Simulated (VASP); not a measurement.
Runs of VASP 6.6.1 on TiO2. It takes space group P4_2/mnm (No. 136, tetragonal). Conventional cell: a = 4.590 Å, b = 4.590 Å, c = 2.960 Å, α = 90.00°, β = 90.00°, γ = 90.00°. Within 2.5 Å of O (site symmetry m2m) lie 3 Ti at 1.86 to 2.12 Å and 1 O at 2.25 Å. Ti (site symmetry mmm) has 6 O at 1.86 to 2.12 Å within 2.5 Å. 

```tsv
spin	fixed moment (μB)	pressure (GPa)	moment (μB)	largest force (eV/Å)
collinear	2.0	(a)	2.00	4.45
collinear	-	26.1	0.00	4.28
collinear	4.0	54.1	4.00	4.78
collinear, zero start	0.0	26.1	0.00	4.28
```

Alike in all rows: task single point; level PBE+U; potentials or basis VASP PAW PBE potentials, release 64 (O, Ti_sv); Ti d U = 2.8 eV; cell as given; k mesh 5 × 5 × 8; cutoff (eV) 600; smearing gaussian 0.02 eV.

Question: Fill in the values left out.

Answer: (a) 37.0.

Caveats: forces of over 1 eV/Å act on the atoms, so gaps and moduli don't describe the material at rest; the total moment is fixed, so each spin has its own Fermi level and the state may be an excited one (at least some runs); the stress differs along the axes, from 21 to 36 GPa (at least some runs); the stress differs along the axes, from 26 to 59 GPa (at least some runs); the stress differs along the axes, from 35 to 92 GPa (at least some runs); the total moment is fixed, so each spin has its own Fermi level (at least some runs).

Run times: 4 timed runs behind this (PBE+U single point; inputs of 6 atoms) took 3 to 5.5 min of wall time each, on one MPI rank of virtual AMD Turin. Launch command: `mpirun -np 1 vasp_std > vasp.out`. The hosts were shared with other jobs, which can slow a run.
